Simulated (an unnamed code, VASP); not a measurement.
**Li3ZrN2: VASP beside the unnamed code**

```
CELL_PARAMETERS angstrom
-2.19538 2.19538 3.94703
2.19538 -2.19538 3.94703
2.19538 2.19538 -3.94703
ATOMIC_POSITIONS crystal
Li 0.00000 0.00000 0.00000
Li 0.25000 0.75000 0.50000
Li 0.75000 0.25000 0.50000
Zr 0.50000 0.50000 0.00000
N 0.24204 0.24204 0.00000
N 0.75796 0.75796 0.00000
```

Alike in both runs: functional PBE; k mesh 6 × 6 × 6; occupations gaussian, width 0.1 eV; no spin polarisation.

The unnamed code relaxed the structure, and its values are those at the end. VASP's run is a single point on that final structure, the one shown.

|  | VASP | unnamed code |
| --- | --- | --- |
| version | VASP 6.6.1 | unnamed code |
| potentials or method | VASP PAW PBE potentials, release 64 (Li_sv, Zr_sv, N) | scalar-relativistic, plane waves, PAW |
| plane-wave cutoff (eV) | 520 | 420 |
| valence electrons in the cell | 31 | 31 |

The unnamed code gave:

| Property | Result |
| --- | --- |
| gap on the k mesh at the Fermi level (eV) | none |
| rms of the force components (eV/Å) | 0.010 |

Question: Estimate VASP's values.

Answer: gap on the k mesh at the Fermi level (eV): none; rms of the force components (eV/Å): 0.016.

A gap of «none» marks a metal or a gap that the smearing closes.

Noted on VASP's run: the cutoff is under 1.25 times that of the potentials, so the pressure is a little rough.

Cost of the runs:

|  | VASP | unnamed code |
| --- | --- | --- |
| wall time | not given | 82 s |
| run on | 1 core | 1 thread |
| processor | Intel Xeon Platinum 8124M (Skylake/Cascade Lake) | Intel Xeon at 2.5 GHz (Skylake/Cascade Lake) |
| launch command | `mpirun -np 1 vasp_std > vasp.out` | `dft run input.yaml --threads 1 --pin off --max-ram 2560MiB --backend cpu --events-out ev --progress --plain --runs-dir out` |

Each run was timed once on a host shared with other jobs, which can slow it. The unnamed code's time covers its whole relaxation, of 9 steps. The unnamed code was a development build. These times show the scale of the cost.
